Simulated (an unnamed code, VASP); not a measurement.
**TiO2: VASP beside the unnamed code**

File INCAR:

```
PREC     = Accurate       # precision mode
ENCUT    = 520            # plane-wave cutoff, eV
EDIFF    = 1E-7           # SCF threshold, eV
ISMEAR   = 0              # smearing method
SIGMA    = 0.05           # smearing width, eV
LREAL    = F              # projectors in reciprocal space
LASPH    = T              # aspherical terms in the spheres
NELM     = 150            # most SCF steps
ALGO     = Normal         # electronic algorithm
ISIF     = 2              # what is computed and relaxed
LWAVE    = F              # write WAVECAR
LCHARG   = T              # write CHGCAR
LMAXMIX  = 4              # l up to which the mixer works
LDAU     = T              # DFT+U
LDAUTYPE = 2            
LDAUL    = 2 -1           # shell
LDAUU    = 4 0            # U, eV
LDAUJ    = 0 0          
LDAUPRINT= 1            
GGA      = PE             # functional
LELF     = T              # ELF
LVHAR    = T            
NBANDS   = 33             # bands
```

KPOINTS

```
Automatic mesh
0
Gamma
  8 8 8
```

Contents of POSCAR:

```
TiO2
1.0
   -1.9722500000      1.9722500000      5.1507000000
    1.9722500000     -1.9722500000      5.1507000000
    1.9722500000      1.9722500000     -5.1507000000
Ti O
2 4
Direct
    0.0000000000      0.0000000000      0.0000000000
    0.7500000000      0.2500000000      0.5000000000
    0.2052277854      0.2052277854      0.0000000000
    0.9552277854      0.4552277854      0.5000000000
    0.5447722146      0.0447722146      0.5000000000
    0.7947722146      0.7947722146      0.0000000000
```

Input for the unnamed code:

```yaml
crystal:
  lattice:
    - [-1.97225, 1.97225, 5.1507]
    - [1.97225, -1.97225, 5.1507]
    - [1.97225, 1.97225, -5.1507]
  atoms:
    - { symbol: Ti, position: [0.0, 0.0, 0.0] }
    - { symbol: Ti, position: [0.75, 0.25, 0.5] }
    - { symbol: O, position: [0.2052277854, 0.2052277854, 0.0] }
    - { symbol: O, position: [0.9552277854, 0.4552277854, 0.5] }
    - { symbol: O, position: [0.5447722146, 0.0447722146, 0.5] }
    - { symbol: O, position: [0.7947722146, 0.7947722146, 0.0] }
basis:
  ecutwfc: 520.0
kpoints:
  mp_grid: { grid: [8, 8, 8] }
hamiltonian:
  xc: pbe
  pseudopotentials: { kind: paw, paw: { folder: soft_1 } }
  hubbard: { sites: [{ species: Ti, l: d, u_eff: 4.0 }] }
scf:
  occupations: { method: gaussian, width: 0.05 }
output:
  forces: true
  stress: true
  eigenvalues: true
  write_density: true
  write_potential: true
  elf: true
  volumetric_format: npy
```

Alike in both runs: task single point; functional PBE; k mesh 8 × 8 × 8; occupations gaussian, width 0.05 eV; no spin polarisation; Hubbard terms Ti d U = 4.0 eV.

|  | VASP | unnamed code |
| --- | --- | --- |
| version | VASP 6.6.1 | unnamed code |
| potentials or method | VASP PAW PBE potentials, release 64 (Ti_sv, O) | scalar-relativistic, plane waves, PAW |
| plane-wave cutoff (eV) | 520 | 520 |
| valence electrons in the cell | 48 | 48 |

VASP gave:

| Property | Result |
| --- | --- |
| gap on the k mesh at the Fermi level (eV) | 2.33 |
| least direct gap on the mesh (eV) | 2.59 |
| pressure (GPa) | -15.7 |
| traceless stress, the component that is largest in VASP (GPa) | -2.87 |
| rms of the force components (eV/Å) | 0.243 |

Problem. What did the unnamed code give for the same quantities?

Solution. gap on the k mesh at the Fermi level (eV): 2.27; least direct gap on the mesh (eV): 2.54; pressure (GPa): -18.4; traceless stress, the component that is largest in VASP (GPa): -2.17; rms of the force components (eV/Å): 0.290.

The programs project onto different local orbitals, so the same U acts differently, and such runs can settle in different states. Atom by atom the forces differ by 0.048 eV/Å (rms over components).

Time and hardware:

- unnamed code: 13 s of wall time on 2 threads of an Arm Neoverse V1, started by `dft run input.yaml --threads 2 --pin off --max-ram 4096MiB --backend cpu --events-out ev --progress --plain --runs-dir out`.

Each run was timed once on a shared host, so it is rough. A time includes anything else that the run computed. The unnamed code was a development build. These times show the scale of the cost.
